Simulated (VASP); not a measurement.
C, 8 atoms in the cell. It takes space group Fd-3m (No. 227, cubic). Conventional cell: a = 3.572 Å, b = 3.572 Å, c = 3.572 Å, α = 90.00°, β = 90.00°, γ = 90.00°. Within 2.1 Å of C (site symmetry -43m) lie 4 C at 1.55 Å. 

```yaml
Program: VASP 6.6.1
Task: single point
Functional: PBE
Potentials_or_basis: VASP PAW PBE potentials, release 64 (C)
Cutoff: 520 eV
k_mesh: 6 × 6 × 6
Occupations: gaussian, width 0.01 eV
Spin: no spin polarisation
Dipole_correction: no
Further_INCAR_settings: ALGO = Normal; EDIFF = 1e-07; NBANDS = 26
```

Potentials or basis: VASP PAW PBE potentials, release 64 (C).

The run is started by

```sh
$ cat potpaw_PBE.64/C/POTCAR > POTCAR
$ mpirun -np 1 vasp_std > vasp.out
```

Hardware: 1 thread of AMD EPYC 7R43 64-Core Processor (Zen 3), on a shared host.

Estimate the wall time of this run.

Run time: 27 s on 1 thread of AMD EPYC 7R43 64-Core Processor (Zen 3), on a shared host, peak memory 0.12 GiB. Counts: scf iterations 12, k points 20.
